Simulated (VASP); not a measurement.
Write the native input for VASP 6.6.1 that does the following.

| Quantity | Value |
| --- | --- |
| Task | single point |
| Functional | LDA |
| Potentials or basis | VASP PAW LDA potentials, release 64 (F) |
| Cutoff | 600 eV |
| k mesh | 20 × 20 × 20 |
| Occupations | fermi-dirac, width 0.1 eV |
| Spin | no spin polarisation |
| Dipole correction | no |
| Further INCAR settings | ALGO = Normal; EDIFF = 1e-06; NBANDS = 10 |

The structure of F lies in POSCAR:

```
F
1.0
    0.0000000000      1.4296543561      1.4296543561
    1.4296543561      0.0000000000      1.4296543561
    1.4296543561      1.4296543561      0.0000000000
F
1
Direct
    0.0000000000      0.0000000000      0.0000000000
```

One way to write it, as run:

INCAR

```
PREC = Accurate ; ENCUT = 600
EDIFF = 1E-6 ; ISMEAR = -1
SIGMA = 0.1 ; LREAL = F
LASPH = T ; NELM = 120
ALGO = Normal ; ISIF = 2
LWAVE = F ; LCHARG = F
NBANDS = 10 ; GGA_COMPAT = F
```

KPOINTS

```
Automatic mesh
0
Gamma
  20 20 20
```

Potentials or basis: VASP PAW LDA potentials, release 64 (F).

Command:

```sh
$ cat potpaw_LDA.64/F/POTCAR > POTCAR
$ mpirun -np 1 vasp_std > vasp.out
```

It gave:

```yaml
Pressure: 92.4 GPa
Band_gap_on_the_k_mesh: zero (an odd number of electrons rules out a gap without spin polarisation)
```

Caveat: the cell stands under pressure; an odd number of electrons without spin polarisation forces a metal; a magnetic or distorted state may lie lower.

It took 5.5 s on 1 thread of Intel Xeon 8481C, on a shared host, peak memory 0.12 GiB.
